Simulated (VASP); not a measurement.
# CoO (Fmmm) in VASP: single point with PBE+U

Aim: the single point of CoO with PBE+U.

Program: VASP 6.6.1. These are calculated values, not measurements. Logs are shortened: lines on timing, memory, paths and dates and some standing lists are left out, and cuts for length are marked.

### 1 The cell of the first run

Symmetry: Fmmm, No. 69, orthorhombic system. The conventional cell has a = 4.001 Å, b = 4.478 Å, c = 4.531 Å, α = 90.00°, β = 90.00°, γ = 90.00°. Co (site symmetry mmm) has 6 O at 2.00 to 2.27 Å within 2.7 Å. O (site symmetry mmm) has 6 Co at 2.00 to 2.27 Å within 2.7 Å.

### 2 Single point, PBE+U, collinear spin, ferromagnetic start (strain +0.1125 x Voigt [0, 0, 0, 0, 0, 1])

INCAR

```
ALGO     = Normal         # electronic algorithm
EDIFF    = 1E-6           # SCF threshold, eV
ENCUT    = 600            # plane-wave cutoff, eV
GGA      = PE             # functional
GGA_COMPAT= False        
ISIF     = 2              # what is computed and relaxed
ISMEAR   = 0              # smearing method
ISPIN    = 2              # spin polarisation
LASPH    = True           # aspherical terms in the spheres
LCHARG   = False          # write CHGCAR
LDAU     = True           # DFT+U
LDAUJ    = 0 0          
LDAUL    = 2 -1           # shell
LDAUPRINT= 1            
LDAUTYPE = 2            
LDAUU    = 3.32 0         # U, eV
LMAXMIX  = 4              # l up to which the mixer works
LORBIT   = 11             # projections on sites
LREAL    = False          # projectors in reciprocal space
LWAVE    = False          # write WAVECAR
MAGMOM   = 2.84 0.26      # initial moments
NBANDS   = 18             # bands
NELM     = 200            # most SCF steps
PREC     = Accurate       # precision mode
SIGMA    = 0.03           # smearing width, eV
```

KPOINTS

```
k-points
0
Gamma
  16 16 16
```

POSCAR

```
CoO
1.0
   -1.4145377199      1.4145377199      2.2653713430
    1.4145377199     -1.4145377199      2.2653713430
    1.5831581103      1.5831581103     -2.2653713430
Co O
1 1
Direct
    0.0000000000      0.0000000000      0.0000000000
    0.5000000000      0.5000000000      0.0000000000
```

Potentials or basis: VASP PAW PBE potentials, release 64 (Co, O).

Command:

```
> cat potpaw_PBE.64/Co/POTCAR potpaw_PBE.64/O/POTCAR > POTCAR
> mpirun -np 1 vasp_std > vasp.out
```

OUTCAR:

```text
EDIFF = 1E-6
   ENCUT = 600
   GGA = PE
   ISIF = 2
   ISMEAR = 0
   ISPIN = 2
   LASPH = True
   LORBIT = 11
   LREAL = False
   NELM = 200
   PREC = Accurate

 ion  position               nearest neighbor table
   1  0.000  0.000  0.000-   2 2.00   2 2.00   2 2.24   2 2.24   2 2.27   2 2.27
   2  0.500  0.500  0.000-   1 2.00   1 2.00   1 2.24   1 2.24   1 2.27   1 2.27

  LATTYP: Found a face centered orthorhombic cell.
 ALAT       =     4.0009168559
 B/A-ratio  =     1.1192052980
 C/A-ratio  =     1.1324261036

  Lattice vectors:

 A1 = (   1.5831581103,   1.5831581103,   2.2653713430)
 A2 = (   1.4145377199,  -1.4145377199,   2.2653713430)
 A3 = (   2.9976958302,   0.1686203904,   0.0000000000)

Analysis of symmetry for initial positions (statically):
=====================================================================
 Subroutine PRICEL returns:
 Original cell was already a primitive cell.

 Routine SETGRP: Setting up the symmetry group for a
 face centered orthorhombic supercell.

 Subroutine GETGRP returns: Found  8 space group operations
 (whereof  8 operations were pure point group operations)
 out of a pool of  8 trial point group operations.

The static configuration has the point symmetry D_2h.

Analysis of symmetry for dynamics (positions and initial velocities):
=====================================================================
 Subroutine PRICEL returns:
 Original cell was already a primitive cell.

 Routine SETGRP: Setting up the symmetry group for a
 face centered orthorhombic supercell.

 Subroutine GETGRP returns: Found  8 space group operations
 (whereof  8 operations were pure point group operations)
 out of a pool of  8 trial point group operations.

The dynamic configuration has the point symmetry D_2h.

Analysis of structural, dynamic, and magnetic symmetry:
=====================================================================
 Subroutine PRICEL returns:
 Original cell was already a primitive cell.

 Routine SETGRP: Setting up the symmetry group for a
 face centered orthorhombic supercell.

 Subroutine GETGRP returns: Found  8 space group operations
 (whereof  8 operations were pure point group operations)
 out of a pool of  8 trial point group operations.

The overall configuration has the point symmetry D_2h.

 Subroutine INISYM returns: Found  8 space group operations
 (whereof  8 operations are pure point group operations),
 and found     1 'primitive' translations

----------------------------------------------------------------------------------------

                                     Primitive cell

  volume of cell :      20.2926

  direct lattice vectors                    reciprocal lattice vectors
    -1.414537720  1.414537720  2.265371343    -0.018823972  0.334648397  0.220714366
     1.414537720 -1.414537720  2.265371343     0.334648397 -0.018823972  0.220714366
     1.583158110  1.583158110 -2.265371343     0.315824425  0.315824425  0.000000000

  length of vectors
     3.022208008  3.022208008  3.185072452     0.401321222  0.401321222  0.446643185

  position of ions in fractional coordinates (direct lattice)
     0.000000000  0.000000000  0.000000000
     0.500000000  0.500000000  0.000000000

  ion indices of the primitive-cell ions
   primitive index   ion index
                 1           1
                 2           2

----------------------------------------------------------------------------------------

 KPOINTS: k-points

Automatic generation of k-mesh.
 Grid dimensions read from file:
 generate k-points for:   16   16   16

 Generating k-lattice:

[... 58 lines left out ...]
   LASPH  =      T    aspherical Exc in radial PAW
   ENCUT  =  600.0 eV  44.10 Ry    6.64 a.u.   6.04  6.04  6.36*2*pi/ulx,y,z
   NELM   =    200;   NELMIN=  2; NELMDL= -5     # of ELM steps
   EDIFF  = 0.1E-05   stopping-criterion for ELM
   LREAL  =      F    real-space projection
   EDIFFG = 0.1E-04   stopping-criterion for IOM
   NSW    =      0    number of steps for IOM
   IBRION =     -1    ionic relax: 0-MD 1-quasi-New 2-CG
   NFREE  =      0    steps in history (QN), initial steepest desc. (CG)
   ISIF   =      2    stress and relaxation
   ISYM   =      2    0-nonsym 1-usesym 2-fastsym
   POTIM  = 0.5000    time-step for ionic-motion
   TEBEG  =    0.0;   TEEND  =   0.0 temperature during run
   PSTRESS=    0.0 pullay stress
   NELECT =      15.0000    total number of electrons
   NUPDOWN=      -1.0000    fix difference up-down
   EMIN   =  10.00;   EMAX   =-10.00  energy-range for DOS
   EFERMI =   0.00;   METHOD = LEGACY
   ISMEAR =     0;   SIGMA  =   0.03  broadening in eV -4-tet -1-fermi 0-gaus
   EFERMI_NEDOS =   21; number of points for ismear=-14 and -15
   IALGO  =     38    algorithm
   IMIX   =      4    mixing-type and parameters
     AMIX     =   0.40;   BMIX     =  1.00
     AMIX_MAG =   1.60;   BMIX_MAG =  1.00
  volume/ion in A,a.u.               =      10.15        68.47
  Fermi-wavevector in a.u.,A,eV,Ry     =   1.480219  2.797207 29.811004  2.191047
  Thomas-Fermi vector in A             =   2.594280
   LORBIT       =     11    0 simple, 1 ext, 2 COOP (PROOUT), +10 PAW based schemes
 LDA+U is selected, type is set to LDAUTYPE =  2
   angular momentum for each species LDAUL =     2   -1
   U (eV)           for each species LDAUU =   3.3  0.0
   J (eV)           for each species LDAUJ =   0.0  0.0
   GGA     = PE    functional components
   LHFCALC =     F    Hartree Fock is set to
   AEXX    =    0.0000 exact exchange contribution
   IVDW    =     0    specifies the selected vdW correction
   LEPSILON=     F    determine dielectric tensor
   LRPA    =     F    only Hartree local field effects (RPA)
 spin polarized calculation
 Gauss-broadening in eV      SIGMA  =   0.03
  energy-cutoff  :      600.00
  volume of cell :       20.29
 maximum number of plane-waves:       697
   NGX = 11   NGY = 11   NGZ = 13

atom =   1  type =  1  l = 2

 onsite density matrix

spin component  1

  1.0130  0.0000  0.0090  0.0000 -0.0000
  0.0000  0.9668  0.0000 -0.0044 -0.0000
  0.0090  0.0000  0.9995  0.0000  0.0000
  0.0000 -0.0044  0.0000  0.9668 -0.0000
 -0.0000 -0.0000  0.0000 -0.0000  0.9715

spin component  2

  0.1522  0.0000  0.0342  0.0000 -0.0000
  0.0000  0.7279  0.0000  0.2256 -0.0000
  0.0342  0.0000  0.1083  0.0000 -0.0000
  0.0000  0.2256  0.0000  0.7279 -0.0000
 -0.0000 -0.0000 -0.0000 -0.0000  0.5125

 occupancies and eigenvectors

  o =  0.0896  v =  0.0000  0.0000  0.0000  0.0000  0.0000  0.4789  0.0000 -0.8778 -0.0000 -0.0000      0.0000  0.0000  0.0000  0.0000  0.0000  0.0000  0.0000  0.0000  0.0000  0.0000
  o =  0.1709  v =  0.0000  0.0000  0.0000  0.0000  0.0000  0.8778 -0.0000  0.4789  0.0000  0.0000      0.0000  0.0000  0.0000  0.0000  0.0000  0.0000  0.0000  0.0000  0.0000  0.0000
  o =  0.5023  v =  0.0000  0.0000  0.0000  0.0000  0.0000 -0.0000 -0.7071 -0.0000  0.7071 -0.0000      0.0000  0.0000  0.0000  0.0000  0.0000  0.0000  0.0000  0.0000  0.0000  0.0000
  o =  0.5125  v =  0.0000  0.0000  0.0000  0.0000  0.0000  0.0000  0.0000  0.0000 -0.0000 -1.0000      0.0000  0.0000  0.0000  0.0000  0.0000  0.0000  0.0000  0.0000  0.0000  0.0000
  o =  0.9535  v =  0.0000  0.0000  0.0000  0.0000  0.0000  0.0000  0.7071 -0.0000  0.7071 -0.0000      0.0000  0.0000  0.0000  0.0000  0.0000  0.0000  0.0000  0.0000  0.0000  0.0000
  o =  0.9624  v = -0.0000  0.7071  0.0000  0.7071 -0.0000  0.0000  0.0000  0.0000  0.0000  0.0000      0.0000  0.0000  0.0000  0.0000  0.0000  0.0000  0.0000  0.0000  0.0000  0.0000
  o =  0.9712  v =  0.0000 -0.7071 -0.0000  0.7071 -0.0000  0.0000  0.0000  0.0000  0.0000  0.0000      0.0000  0.0000  0.0000  0.0000  0.0000  0.0000  0.0000  0.0000  0.0000  0.0000
  o =  0.9715  v =  0.0000 -0.0000 -0.0000  0.0000  1.0000  0.0000  0.0000  0.0000  0.0000  0.0000      0.0000  0.0000  0.0000  0.0000  0.0000  0.0000  0.0000  0.0000  0.0000  0.0000
  o =  0.9950  v = -0.4481 -0.0000  0.8940  0.0000  0.0000  0.0000  0.0000  0.0000  0.0000  0.0000      0.0000  0.0000  0.0000  0.0000  0.0000  0.0000  0.0000  0.0000  0.0000  0.0000
  o =  1.0175  v = -0.8940  0.0000 -0.4481 -0.0000 -0.0000  0.0000  0.0000  0.0000  0.0000  0.0000      0.0000  0.0000  0.0000  0.0000  0.0000  0.0000  0.0000  0.0000  0.0000  0.0000

 number of electron      15.0000003 magnetization       3.0000622

 Free energy of the ion-electron system (eV)
  ---------------------------------------------------
  ext. energy  EPLUGINS =         0.00000000
  ---------------------------------------------------
  free energy    TOTEN  =       -11.49150322 eV

  energy without entropy =      -11.49066350  energy(sigma->0) =      -11.49108336

 E-fermi :   7.2207     XC(G=0): -12.0842

 val. band max:        7.2202339958   @ k =  -0.3750  -0.0000   0.1875
 cond. band min:       7.2214582325   @ k =  -0.1250   0.4375   0.2500
 fundamental gap:      0.0012242366
 Fermi energy:         7.2206650672

 spin component 1

 k-point     1 :       0.0000    0.0000    0.0000
  band No.  band energies     occupation
      1     -12.4639      1.00000
      2       1.9954      1.00000
      3       2.2022      1.00000
      4       2.2443      1.00000
      5       2.2564      1.00000
      6       3.3683      1.00000
[... 1001 lines left out ...]
     17      30.3653      0.00000
     18      31.2648      0.00000

 [... further k-points ...]
[... 5 lines left out ...]
  --------------------------------------------------------------------------------------
  -------------------------------------------------------------------------------------
  Total       -0.5963860     -0.5963860     -0.8750931     -0.1019500      0.0000000      0.0000000
  in kB      -47.0868685    -47.0868685    -69.0918192     -8.0493313      0.0000000      0.0000000
  external PRESSURE =     -54.4218520 kB  Pullay stress =       0.0000000 kB

 VOLUME and BASIS-vectors are now :
 -----------------------------------------------------------------------------
  energy-cutoff  :      600.00
  volume of cell :       20.29
      direct lattice vectors                 reciprocal lattice vectors
    -1.414537720  1.414537720  2.265371343    -0.018823972  0.334648397  0.220714366
     1.414537720 -1.414537720  2.265371343     0.334648397 -0.018823972  0.220714366
     1.583158110  1.583158110 -2.265371343     0.315824425  0.315824425  0.000000000

 POSITION                                       TOTAL-FORCE (eV/Angst)
 -----------------------------------------------------------------------------------
      0.00000      0.00000      0.00000        -0.000000     -0.000000     -0.000000
      0.00000      0.00000      2.26537         0.000000      0.000000      0.000000
 -----------------------------------------------------------------------------------
    total drift:                               -0.000000     -0.000000     -0.000000

  FREE ENERGIE OF THE ION-ELECTRON SYSTEM (eV)
  ---------------------------------------------------
  free  energy   TOTEN  =       -11.4915032186 eV

  energy  without entropy=      -11.4906634984  energy(sigma->0) =      -11.49108336

 total charge

# of ion       s       p       d       tot
------------------------------------------
    1        0.299   0.352   7.123   7.775
    2        1.550   3.439   0.000   4.988
--------------------------------------------------
tot          1.849   3.791   7.123  12.763

 magnetization (x)

# of ion       s       p       d       tot
------------------------------------------
    1        0.025   0.016   2.687   2.729
    2        0.021   0.228   0.000   0.249
--------------------------------------------------
tot          0.046   0.244   2.687   2.978
```

Run time: 5.5 min. Hardware: 1 thread of Intel Xeon 8259CL, shared host; peak memory 0.51 GiB.

What came out:

```yaml
Free_energy: -11.4915 eV
Pressure: -5.4 GPa
Band_gap_on_the_k_mesh: zero (filled and empty bands overlap)
Net_moment: 3.00 μB per cell
Site_moments: Co +2.73; O +0.25 μB
Valence_electrons_inside_the_program's_atomic_spheres: Co 7.78; O 4.99
```

Stress tensor (GPa, compression positive):
```
-4.71 -0.80  0.00
-0.80 -4.71  0.00
 0.00  0.00 -6.91
```

Levels at points of the mesh, in eV from the Fermi level:
Spin up:
| k point | band 5 | band 6 | band 7 | band 8 | band 9 | band 10 | band 11 | band 12 | band 13 | band 14 |
| --- | --- | --- | --- | --- | --- | --- | --- | --- | --- | --- |
| (0.00, 0.00, 0.00) | -4.96 | -3.85 | -3.06 | -2.65 | -2.64 | 1.00 | 16.83 | 16.87 | 16.97 | 17.50 |
| (0.50, 0.00, 0.00) | -4.23 | -3.82 | -3.05 | -1.00 | -0.41 | 4.98 | 9.04 | 11.93 | 14.78 | 19.18 |
| (0.50, 0.50, 0.00) | -4.25 | -4.24 | -4.16 | -4.10 | -4.04 | 5.79 | 10.04 | 10.68 | 14.26 | 14.48 |
| (0.00, 0.00, 0.50) | -4.23 | -4.21 | -3.99 | -3.40 | -3.33 | 5.65 | 9.22 | 11.21 | 14.77 | 16.72 |
| (0.50, 0.50, 0.50) | -4.25 | -4.15 | -4.03 | -3.40 | -3.32 | 5.66 | 9.07 | 11.34 | 15.02 | 16.75 |
Spin down:
```tsv
k point	band 4	band 5	band 6	band 7	band 8	band 9
(0.00, 0.00, 0.00)	-2.14	-2.12	-1.21	-1.13	0.30	1.54
(0.50, 0.00, 0.00)	-3.95	-1.69	0.19	0.21	3.41	3.59
(0.50, 0.50, 0.00)	-3.68	-3.46	0.06	0.06	1.87	2.26
(0.00, 0.00, 0.50)	-2.91	-2.00	-1.72	0.14	1.49	2.31
(0.50, 0.50, 0.50)	-2.92	-2.03	-1.71	0.14	1.49	2.29
```

Eigenvalues of the final occupation matrices:
```
    site  spin  trace               eigenvalues
site 1 d     1   4.92  0.96 0.97 0.97 0.99 1.02
site 1 d     2   2.23  0.09 0.17 0.50 0.51 0.95
```

Caveat: the cell differs from its parent crystal (strain +0.1125 x Voigt [0, 0, 0, 0, 0, 1]); the cell stands under tension; a cell with one magnetic atom can't hold antiferromagnetic order, which such compounds often take. The state reached can hang on the start; a lower one may exist.
